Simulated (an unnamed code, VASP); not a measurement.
Two plane-wave programs on Hf3V2Si3

```
V Hf Si
1.0
     3.79972    6.58131    0.00000
    -3.79972    6.58131    0.00000
     0.00000    0.00000    5.25373
V Hf Si
4 6 6
Direct
  0.33330 0.33340 0.00000
  0.66660 0.66670 0.50000
  0.66670 0.66660 0.00000
  0.33340 0.33330 0.50000
  0.24400 0.75600 0.25000
  0.24400 0.00000 0.75000
  0.00000 0.24400 0.25000
  0.75600 0.24400 0.75000
  0.75600 0.00000 0.25000
  0.00000 0.75600 0.75000
  0.61000 0.39000 0.25000
  0.61000 0.00000 0.75000
  0.00000 0.61000 0.25000
  0.39000 0.61000 0.75000
  0.39000 0.00000 0.25000
  0.00000 0.39000 0.75000
```

Alike in both runs: task single point; functional r2SCAN; k mesh 4 × 4 × 5; no spin polarisation.

|  | VASP | unnamed code |
| --- | --- | --- |
| version | VASP 6.6.1 | unnamed code |
| potentials or method | VASP PAW PBE potentials, release 64 (V_sv, Hf_pv, Si) | PAW plane waves |
| plane-wave cutoff (eV) | 520 | 500 |
| occupations | methfessel-paxton of order 1, width 0.0357 eV | cold, width 0.0357 eV |
| valence electrons in the cell | 136 | 232 |

```csv
,VASP,unnamed code,unnamed code less VASP
pressure (GPa),-4.1,-3.9,+0.22
"traceless stress, the component that is largest in VASP (GPa)",-6.44,-6.45,-0.014
rms of the force components (eV/Å),0.690,0.698,+0.0080
```

VASP's potentials were made for PBE, not for r2SCAN. Atom by atom the forces differ by 0.009 eV/Å (rms over components). VASP's potentials hold 136 valence electrons a cell and the unnamed code's 232, so a difference there can come from the potentials and not from the codes. The unnamed code's warnings: structure snapped to symmetry.

Spin-orbit coupling is off throughout.
